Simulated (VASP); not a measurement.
Ni:

```
Ni
1.0
     0.00000    1.79350    1.79350
     1.79350    0.00000    1.79350
     1.79350    1.79350    0.00000
Ni
1
Cartesian
  0.0000 0.0000 0.0000
```

Base run:

| Item | Value |
| --- | --- |
| Program | VASP 6.6.1 |
| Functional | PBE |
| Potentials or basis | VASP PAW PBE potentials, release 64 (Ni) |
| Cutoff | 600 eV |
| k mesh | 13 × 13 × 13 |
| Occupations | fermi-dirac, width 0.1 eV |
| Spin | no spin polarisation |

Its results: band gap on the k mesh zero (band 5 reaches 8.50 eV, above the bottom of band 6 at 7.64 eV); pressure -10.4 GPa.

Q: The run is repeated on the same cell with these changes: occupations from fermi-dirac, width 0.1 eV to fermi-dirac, width 0.3 eV. What comes out?

A: Band gap on the k mesh zero (band 5 reaches 8.49 eV, above the bottom of band 6 at 7.62 eV); pressure -7.7 GPa.

Caveats: the run has no spin polarisation.

Timing: two timed runs behind this (PBE single point) took 23 s of wall time each, on one MPI rank of Intel Xeon 8259CL. Launch command: `mpirun -np 1 vasp_std > vasp.out`. The hosts were shared, so the times are rough.
